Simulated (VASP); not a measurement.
# Al3InN4 (Cm) in VASP: a series of runs

The runs below take Al3InN4 through single point, relaxation of cell and atoms, with LDA.

Everything below comes from runs of VASP 6.6.1. Logs are shortened: lines on timing, memory, paths and dates and some standing lists are left out, and cuts for length are marked.

**1. The cell of the first run**

Symmetry: Cm, No. 8, monoclinic system. Conventional cell: a = 11.685 Å, b = 3.179 Å, c = 5.527 Å, α = 90.00°, β = 117.84°, γ = 90.00°. Within 2.7 Å of In (site symmetry m) lie 4 N at 2.06 to 2.10 Å. Al (site symmetry m) has 4 N at 1.85 to 1.95 Å within 2.4 Å. Al (site symmetry m) has 4 N at 1.86 to 1.94 Å within 2.5 Å. Within 2.5 Å of Al (site symmetry m) lie 4 N at 1.90 to 1.96 Å. Within 2.5 Å of N (site symmetry m) lie 3 Al at 1.90 to 1.91 Å and 1 In at 2.10 Å. N (site symmetry m) has 4 Al at 1.94 to 1.96 Å within 2.6 Å. N (site symmetry m) has 2 Al at 1.85 to 1.86 Å and 2 In at 2.06 Å within 2.4 Å. Within 2.5 Å of N (site symmetry m) lie 3 Al at 1.89 to 1.90 Å and 1 In at 2.09 Å.

**2. Single point, LDA**

Input file INCAR:

```
PREC = Accurate
ENCUT = 520
EDIFF = 1E-6
ISMEAR = 0
SIGMA = 0.02
LREAL = F
LASPH = T
NELM = 100
ALGO = Normal
ISIF = 2
LWAVE = F
LCHARG = F
NBANDS = 31
```

Input file KPOINTS:

```
Automatic mesh
0
Gamma
  12 8 12
```

Input file POSCAR:

```
Al3InN4
1.0
   -3.1794311400      0.0000000000      0.0000000000
    0.0000000000      5.5273056644      0.0191641171
    1.5897155700     -2.7813878977     -5.1759653410
In Al N
1 3 4
Direct
   -0.0026136667      0.3268411150     -0.0052273335
    0.5008283278      0.8369691565      0.0016566557
    0.7538755841      0.4210010353      0.5077511682
    0.2432468539      0.9108441266      0.4864937077
    0.7940860696      0.1247449034      0.5881721392
    0.3119045742      0.6499569603      0.6238091483
    0.5745199712      0.2156850298      0.1490399424
    0.0601522859      0.7499576732      0.1203045718
```

Potentials or basis: VASP PAW LDA potentials, release 64 (In_d, Al, N).

Launch:

```
> cat potpaw_LDA.64/In_d/POTCAR potpaw_LDA.64/Al/POTCAR potpaw_LDA.64/N/POTCAR > POTCAR
> mpirun -np 1 vasp_std > vasp.out
```

OUTCAR:

```text
PREC = Accurate
   ENCUT = 520
   EDIFF = 1E-6
   ISMEAR = 0
   LREAL = F
   LASPH = T
   NELM = 100
   ISIF = 2

 ion  position               nearest neighbor table
   1  0.997  0.327  0.995-   7 2.06   7 2.06   8 2.09   5 2.10   3 3.14   4 3.14   2 3.16   2 3.16
                             4 3.19   4 3.19   2 3.22   2 3.22   3 3.22   3 3.22
   2  0.501  0.837  0.002-   7 1.85   8 1.89   8 1.89   6 1.95   4 3.11   4 3.11   3 3.14   3 3.14
                             1 3.16   1 3.16   3 3.18   1 3.22   1 3.22   4 3.24
   3  0.754  0.421  0.508-   7 1.86   5 1.91   6 1.94   6 1.94   2 3.14   2 3.14   1 3.14   2 3.18
                             4 3.19   4 3.19   4 3.19   4 3.19   1 3.22   1 3.22
   4  0.243  0.911  0.486-   8 1.90   5 1.90   5 1.90   6 1.96   2 3.11   2 3.11   1 3.14   3 3.19
                             3 3.19   1 3.19   1 3.19   3 3.19   3 3.19   2 3.24
   5  0.794  0.125  0.588-   4 1.90   4 1.90   3 1.91   1 2.10
   6  0.312  0.650  0.624-   3 1.94   3 1.94   2 1.95   4 1.96
   7  0.575  0.216  0.149-   2 1.85   3 1.86   1 2.06   1 2.06
   8  0.060  0.750  0.120-   2 1.89   2 1.89   4 1.90   1 2.09

  LATTYP: Found a base centered monoclinic cell.
 ALAT       =    11.6846331982
 B/A-ratio  =     0.2721036327
 C/A-ratio  =     0.4730434232
 COS(beta)  =    -0.4669418045

  Lattice vectors:

 A1 = (  -1.5897155700,  -2.7459177667,   5.1568012239)
 A2 = (   1.5897155700,  -2.7459177667,   5.1568012239)
 A3 = (   0.0000000000,   5.5273056644,   0.0191641171)

Analysis of symmetry for initial positions (statically):
=====================================================================
 Subroutine PRICEL returns:
 Original cell was already a primitive cell.

 Routine SETGRP: Setting up the symmetry group for a
 base centered monoclinic supercell.

 Subroutine GETGRP returns: Found  2 space group operations
 (whereof  2 operations were pure point group operations)
 out of a pool of  4 trial point group operations.

The static configuration has the point symmetry C_1h.

Analysis of symmetry for dynamics (positions and initial velocities):
=====================================================================
 Subroutine PRICEL returns:
 Original cell was already a primitive cell.

 Routine SETGRP: Setting up the symmetry group for a
 base centered monoclinic supercell.

 Subroutine GETGRP returns: Found  2 space group operations
 (whereof  2 operations were pure point group operations)
 out of a pool of  4 trial point group operations.

The dynamic configuration has the point symmetry C_1h.

 Subroutine INISYM returns: Found  2 space group operations
 (whereof  2 operations are pure point group operations),
 and found     1 'primitive' translations

----------------------------------------------------------------------------------------

                                     Primitive cell

  volume of cell :      90.7913

  direct lattice vectors                    reciprocal lattice vectors
    -3.179431140  0.000000000  0.000000000    -0.314521673  0.000335555 -0.096780654
     0.000000000  5.527305664  0.019164117     0.000000000  0.181257683 -0.097401720
     1.589715570 -2.781387898 -5.175965341     0.000000000  0.000671110 -0.193561307

  length of vectors
     3.179431140  5.527338887  6.087194053     0.329075204  0.205770364  0.193562471

  position of ions in fractional coordinates (direct lattice)
     0.997386333  0.326841115  0.994772666
     0.500828328  0.836969156  0.001656656
     0.753875584  0.421001035  0.507751168
     0.243246854  0.910844127  0.486493708
     0.794086070  0.124744903  0.588172139
     0.311904574  0.649956960  0.623809148
     0.574519971  0.215685030  0.149039942
     0.060152286  0.749957673  0.120304572

  ion indices of the primitive-cell ions
   primitive index   ion index
                 1           1
                 2           2
                 3           3
                 4           4
                 5           5
                 6           6
                 7           7
                 8           8

----------------------------------------------------------------------------------------

 KPOINTS: Automatic mesh

Automatic generation of k-mesh.
 Grid dimensions read from file:
 generate k-points for:   12    8   12

 Generating k-lattice:

  Cartesian coordinates                     Fractional coordinates (reciprocal lattice)
    -0.026210139  0.000027963 -0.008065054     0.083333333  0.000000000  0.000000000
     0.000000000  0.022657210 -0.012175215     0.000000000  0.125000000  0.000000000
     0.000000000  0.000055926 -0.016130109     0.000000000  0.000000000  0.083333333

  Length of vectors
     0.027422934  0.025721295  0.016130206

  Shift w.r.t. Gamma in fractional coordinates (k-lattice)
     0.000000000  0.000000000  0.000000000

 Subroutine IBZKPT returns following result:
 ===========================================

 Found    320 irreducible k-points:

[... 31 lines left out ...]
   LREAL  =      F    real-space projection
   EDIFFG = 0.1E-04   stopping-criterion for IOM
   NSW    =      0    number of steps for IOM
   IBRION =     -1    ionic relax: 0-MD 1-quasi-New 2-CG
   NFREE  =      0    steps in history (QN), initial steepest desc. (CG)
   ISIF   =      2    stress and relaxation
   ISYM   =      2    0-nonsym 1-usesym 2-fastsym
   POTIM  = 0.5000    time-step for ionic-motion
   TEBEG  =    0.0;   TEEND  =   0.0 temperature during run
   PSTRESS=    0.0 pullay stress
   NELECT =      42.0000    total number of electrons
   NUPDOWN=      -1.0000    fix difference up-down
   EMIN   =  10.00;   EMAX   =-10.00  energy-range for DOS
   EFERMI =   0.00;   METHOD = LEGACY
   ISMEAR =     0;   SIGMA  =   0.02  broadening in eV -4-tet -1-fermi 0-gaus
   EFERMI_NEDOS =   21; number of points for ismear=-14 and -15
   IALGO  =     38    algorithm
   IMIX   =      4    mixing-type and parameters
     AMIX     =   0.40;   BMIX     =  1.00
     AMIX_MAG =   1.60;   BMIX_MAG =  1.00
  volume/ion in A,a.u.               =      11.35        76.59
  Fermi-wavevector in a.u.,A,eV,Ry     =   1.266125  2.392629 21.811115  1.603072
  Thomas-Fermi vector in A             =   2.399342
   LORBIT       =      0    0 simple, 1 ext, 2 COOP (PROOUT), +10 PAW based schemes
   GGA     = CA    functional components
   LHFCALC =     F    Hartree Fock is set to
   AEXX    =    0.0000 exact exchange contribution
   IVDW    =     0    specifies the selected vdW correction
   LEPSILON=     F    determine dielectric tensor
   LRPA    =     F    only Hartree local field effects (RPA)
 non-spin polarized calculation
 Gauss-broadening in eV      SIGMA  =   0.02
  energy-cutoff  :      520.00
  volume of cell :       90.79
 maximum number of plane-waves:      2476
   NGX = 11   NGY = 21   NGZ = 23

 number of electron      41.9999999 magnetization

 Free energy of the ion-electron system (eV)
  ---------------------------------------------------
  ext. energy  EPLUGINS =         0.00000000
  ---------------------------------------------------
  free energy    TOTEN  =       -61.04382942 eV

  energy without entropy =      -61.04382942  energy(sigma->0) =      -61.04382942

 E-fermi :   6.6964     XC(G=0): -11.3711

 val. band max:        6.5935985237   @ k =   0.0000   0.0000   0.0000
 cond. band min:       9.0062682806   @ k =   0.0000   0.0000   0.0000
 fundamental gap:      2.4126697570
 Fermi energy:         6.6963925578

 k-point     1 :       0.0000    0.0000    0.0000
  band No.  band energies     occupation
      1      -8.6871      2.00000
      2      -7.7866      2.00000
      3      -7.5937      2.00000
      4      -6.4012      2.00000
      5      -6.3435      2.00000
      6      -6.3140      2.00000
[... 23 lines left out ...]
     30      16.9161      0.00000
     31      16.9830      0.00000

 k-point     2 :       0.0833    0.0000   -0.0000
  band No.  band energies     occupation
      1      -8.6273      2.00000
      2      -7.7776      2.00000
      3      -7.5787      2.00000
      4      -6.4479      2.00000
      5      -6.2977      2.00000
      6      -6.2859      2.00000
[... 740 lines left out ...]
 k-point    24 :       0.3333    0.2500    0.0000
  band No.  band energies     occupation
      1      -8.0523      2.00000
      2      -7.5867      2.00000
      3      -7.2955      2.00000
      4      -6.5593      2.00000
      5      -6.2850      2.00000
      6      -6.1780      2.00000
[... 23 lines left out ...]
     30      16.5709      0.00000
     31      16.8112      0.00000

 [... further k-points ...]

------------------------ aborting loop because EDIFF is reached ----------------------------------------

  FORCE on cell =-STRESS in cart. coord.  units (eV):
  Direction    XX          YY          ZZ          XY          YZ          ZX
  --------------------------------------------------------------------------------------
  -------------------------------------------------------------------------------------
  Total        0.2898760      0.2908997      0.2961113      0.0000000     -0.0074363      0.0000000
  in kB        5.1153864      5.1334522      5.2254193      0.0000000     -0.1312268      0.0000000
  external PRESSURE =       5.1580860 kB  Pullay stress =       0.0000000 kB

 VOLUME and BASIS-vectors are now :
 -----------------------------------------------------------------------------
  energy-cutoff  :      520.00
  volume of cell :       90.79
      direct lattice vectors                 reciprocal lattice vectors
    -3.179431140  0.000000000  0.000000000    -0.314521673  0.000335555 -0.096780654
     0.000000000  5.527305664  0.019164117     0.000000000  0.181257683 -0.097401720
     1.589715570 -2.781387898 -5.175965341     0.000000000  0.000671110 -0.193561307

 POSITION                                       TOTAL-FORCE (eV/Angst)
 -----------------------------------------------------------------------------------
     -1.58972     -0.96030     -5.14265        -0.000000     -0.003790     -0.003485
     -1.58972      4.62158      0.00746        -0.000000     -0.004617      0.009490
     -1.58972      0.91475     -2.62003         0.000000      0.005530     -0.008604
     -0.00000      3.68139     -2.50062        -0.000000     -0.008140     -0.004168
     -1.58972     -0.94643     -3.04197        -0.000000      0.000297     -0.002249
     -0.00000      1.85746     -3.21636        -0.000000      0.004026     -0.004909
     -1.58972      0.77762     -0.76729         0.000000      0.011312      0.003574
     -0.00000      3.81063     -0.60832        -0.000000     -0.004619      0.010352
 -----------------------------------------------------------------------------------
    total drift:                                0.000044      0.000025     -0.001447

  FREE ENERGIE OF THE ION-ELECTRON SYSTEM (eV)
  ---------------------------------------------------
  free  energy   TOTEN  =       -61.0438294171 eV

  energy  without entropy=      -61.0438294171  energy(sigma->0) =      -61.04382942
```

Run time: 8.5 min. Hardware: 1 thread of AMD EPYC 9R45 (Zen 5), shared host; peak memory 0.74 GiB.

What came out:

- Free energy: -61.0438 eV
- Pressure: 0.5 GPa
- Largest force: 0.012 eV/Å
- Band gap on the k mesh: 2.41 eV

Forces on the atoms (eV/Å):
```
In   0.000 -0.004 -0.003
Al   0.000 -0.005  0.009
Al   0.000  0.006 -0.009
Al   0.000 -0.008 -0.004
N    0.000  0.000 -0.002
N    0.000  0.004 -0.005
N    0.000  0.011  0.004
N    0.000 -0.005  0.010
```

Caveat: spin-orbit coupling is left out, which moves the levels of the heavy elements.

**3. Single point, LDA**

Input file INCAR:

```
SYSTEM = Al3InN4
PREC = Accurate ; ENCUT = 520
EDIFF = 1E-7 ; ISMEAR = 0
SIGMA = 0.1 ; LREAL = .False.
LASPH = .True. ; NELM = 100
ALGO = Normal ; ISIF = 2
LWAVE = .False. ; LCHARG = .False.
GGA = CA ; NBANDS = 31
```

Input file KPOINTS:

```
Automatic mesh
0
Gamma
  6 6 6
  0 0 0
```

Input file POSCAR:

```
Al3InN4
1.0
   -3.1814942319      0.0000000000      0.0000000000
    0.0000000000      5.5285124701      0.0182455253
    1.5907471159     -2.7811429505     -5.1736638206
In Al N
1 3 4
Direct
   -0.0023911659      0.3272502019     -0.0047823318
    0.5009307523      0.8371500557      0.0018615046
    0.7539184594      0.4208446087      0.5078369189
    0.2434219373      0.9109407508      0.4868438746
    0.7939589547      0.1246067621      0.5879179093
    0.3117466475      0.6496977639      0.6234932949
    0.5743429506      0.2155638762      0.1486859012
    0.0600714641      0.7499459808      0.1201429282
```

Potentials or basis: VASP PAW LDA potentials, release 64 (In_d, Al, N).

Launch:

```
> cat potpaw_LDA.64/In_d/POTCAR potpaw_LDA.64/Al/POTCAR potpaw_LDA.64/N/POTCAR > POTCAR
> mpirun -np 1 vasp_std > vasp.out
```

Run time: 2 min. Hardware: 1 thread of AMD EPYC 9R45 (Zen 5), shared host; peak memory 0.26 GiB.

Results (log left out):

* Free energy: -61.0426 eV
* Pressure: 0.4 GPa
* Largest force: 0.037 eV/Å
* Band gap on the k mesh: 2.42 eV

Forces on the atoms (eV/Å):
```
In   0.000 -0.008  0.032
Al   0.000 -0.016  0.032
Al   0.000  0.022  0.009
Al   0.000 -0.002  0.021
N    0.000 -0.013 -0.035
N    0.000 -0.003 -0.023
N    0.000  0.012 -0.025
N    0.000  0.007 -0.011
```

Stress tensor (GPa, compression positive):
```
0.37 0.00 0.00
0.00 0.52 0.01
0.00 0.01 0.37
```

Levels at points of the mesh, in eV from the valence-band top:
```tsv
k point	band 17	band 18	band 19	band 20	band 21	band 22	band 23	band 24	band 25	band 26
(0.00, 0.00, 0.00)	-1.17	-1.09	-0.31	-0.22	0.00	2.42	4.32	4.81	5.39	7.82
(0.50, 0.00, 0.00)	-2.64	-2.37	-2.29	-1.49	-0.95	5.27	5.43	5.81	6.49	7.65
(0.00, 0.50, 0.00)	-1.57	-1.24	-1.10	-0.50	-0.31	4.44	4.92	6.15	6.75	7.05
(0.50, 0.50, 0.00)	-1.93	-1.76	-1.52	-1.40	-0.85	4.27	4.45	5.00	5.44	6.14
(0.00, 0.00, 0.50)	-1.21	-1.03	-1.01	-0.44	-0.02	4.31	4.86	5.21	5.65	6.77
(0.00, 0.50, 0.50)	-1.68	-1.25	-1.12	-0.72	-0.22	4.12	5.03	6.04	6.55	6.94
```

Caveat: spin-orbit coupling is left out, which moves the levels of the heavy elements.

**4. Relaxation of cell and atoms, LDA**

This run uses another cell than the first one, of 11.59 Å³/atom.

Input file INCAR:

```
PREC = Accurate
ENCUT = 600
EDIFF = 1E-6
ISMEAR = 0
SIGMA = 0.1
LREAL = F
LASPH = T
NELM = 100
ALGO = Normal
ISIF = 3
LWAVE = F
LCHARG = F
GGA = CA
IBRION = 2
NSW = 100
EDIFFG = -0.05
```

Input file KPOINTS:

```
regular mesh
0
Gamma
  6 6 6
```

Input file POSCAR:

```
Al3InN4
1.0
   -3.2202500000      0.0000000000      0.0000000000
    0.0000000000      5.5776366131      0.0000000000
    1.6101250000     -2.7888183065     -5.1622500000
In Al N
1 3 4
Direct
    0.0000000000      0.3333333300      0.0000000000
    0.5000000000      0.8333333300      0.0000000000
    0.7500000000      0.4166666700      0.5000000000
    0.2500000000      0.9166666700      0.5000000000
    0.8090000000      0.1423333300      0.6180000000
    0.3090000000      0.6423333300      0.6180000000
    0.5590000000      0.2256666700      0.1180000000
    0.0590000000      0.7256666700      0.1180000000
```

Launch:

```
> cat potpaw_LDA.64/In_d/POTCAR potpaw_LDA.64/Al/POTCAR potpaw_LDA.64/N/POTCAR > POTCAR
> mpirun -np 1 vasp_std > vasp.out
```

It took 16 min on 1 thread of AMD EPYC 9R45 (Zen 5), shared host; peak memory 0.31 GiB.

It converged, with:

- Free energy: -61.0462 eV
- Relaxed volume: 11.38 Å³/atom
- Relaxed cell: a = 3.182 Å, b = 5.532 Å, c = 6.088 Å, α = 117.30°, β = 105.15°, γ = 90.00°
- Space group after relaxing (to 0.1 Å): Cm (No. 8)
- Energy gained by relaxing: 135.5 meV/atom
- Ionic steps: 12
- Pressure after relaxing: 0.0 GPa
- Largest force after relaxing: 0.041 eV/Å
- Band gap on the k mesh: 2.39 eV

Forces in eV/Å, atoms in the order of the input:
```
In   0.000 -0.041  0.005
Al   0.000  0.016  0.009
Al   0.000  0.030  0.008
Al   0.000  0.022 -0.016
N    0.000 -0.003  0.002
N    0.000  0.003 -0.041
N    0.000  0.012  0.024
N    0.000 -0.039  0.009
```

Stress tensor (GPa, compression positive):
```
 0.02  0.00  0.00
 0.00 -0.02  0.09
 0.00  0.09 -0.10
```

Step by step:
| step | energy change (eV) | largest force (eV/Å) | pressure (GPa) | volume (Å³) |
| --- | --- | --- | --- | --- |
| 1 | 0.0000 | 4.9917 | 1.20 | 92.72 |
| 2 | -0.8732 | 1.5090 | -5.21 | 93.89 |
| 3 | -1.0004 | 0.4779 | -4.69 | 93.56 |
| 4 | -1.0384 | 0.2946 | 3.92 | 89.32 |
| 5 | -1.0568 | 0.3155 | 0.61 | 90.83 |
| 6 | -1.0697 | 0.2414 | 0.21 | 90.97 |
| 7 | -1.0714 | 0.3688 | 0.00 | 91.04 |
| 8 | -1.0801 | 0.1328 | -0.21 | 91.14 |
| 9 | -1.0811 | 0.1315 | -0.31 | 91.18 |
| 10 | -1.0827 | 0.0849 | 0.22 | 90.92 |
| 11 | -1.0828 | 0.0899 | 0.32 | 90.87 |
| 12 | -1.0837 | 0.0413 | -0.03 | 91.02 |

Final structure:
```xyz
8
Lattice="-3.1816 0.0000 0.0000 0.0000 5.5324 0.0143 1.5908 -2.7795 -5.1780" Properties=species:S:1:pos:R:3 pbc="T T T"
In   -1.5908   -0.9502   -5.1496
Al   -1.5908    4.6288    0.0056
Al   -1.5908    0.9124   -2.6223
Al    0.0000    3.6837   -2.5067
N    -1.5908   -0.9484   -3.0463
N     0.0000    1.8579   -3.2171
N    -1.5908    0.7803   -0.7681
N     0.0000    3.8204   -0.6129
```

Levels at points of the mesh, in eV from the valence-band top:
```tsv
k point	band 17	band 18	band 19	band 20	band 21	band 22	band 23	band 24	band 25	band 26
(0.00, 0.00, 0.00)	-1.18	-1.09	-0.32	-0.23	0.00	2.39	4.31	4.78	5.37	7.80
(0.50, 0.00, 0.00)	-2.65	-2.37	-2.29	-1.51	-0.96	5.25	5.42	5.78	6.46	7.62
(0.00, 0.50, 0.00)	-1.57	-1.26	-1.11	-0.52	-0.31	4.43	4.90	6.11	6.74	7.04
(0.00, 0.50, 0.50)	-1.68	-1.27	-1.12	-0.74	-0.22	4.09	5.01	6.02	6.54	6.92
(0.50, 0.50, 0.00)	-1.94	-1.78	-1.52	-1.41	-0.86	4.24	4.43	4.99	5.42	6.12
(0.00, 0.00, 0.50)	-1.22	-1.03	-1.02	-0.45	-0.02	4.28	4.83	5.20	5.63	6.74
```

Caveat: spin-orbit coupling is left out, which moves the levels of the heavy elements; the relaxation stopped at a loose force limit of 0.05 eV/Å, so its end isn't a converged minimum.

**5. The runs side by side**

```tsv
task	cell	k mesh	cutoff (eV)	smearing	gap on the mesh (eV)	pressure (GPa)	largest force (eV/Å)
single point	a = 3.179, b = 5.527, c = 6.087 Å, angles 117.4, 105.1, 90.0°, 8 atoms, atomic positions A	12 × 8 × 12	520	gaussian 0.02 eV	2.41	0.5	0.01
single point	a = 3.181, b = 5.529, c = 6.085 Å, angles 117.4, 105.2, 90.0°, 8 atoms, atomic positions A	6 × 6 × 6	520	gaussian 0.1 eV	2.42	0.4	0.04
relaxation of cell and atoms	relaxed from a = 3.220, b = 5.578, c = 6.084 Å, angles 117.3, 105.3, 90.0°, 8 atoms, atomic positions B	6 × 6 × 6	600	gaussian 0.1 eV	2.39	0.0	0.04
```

Alike in all rows: level LDA; potentials or basis VASP PAW LDA potentials, release 64 (In_d, Al, N); no spin polarisation.

Caveats: spin-orbit coupling is left out, which moves the levels of the heavy elements; the relaxation stopped at a loose force limit of 0.05 eV/Å, so its end isn't a converged minimum (at least some runs).

Absolute energies hang on the potentials; compare differences alone.
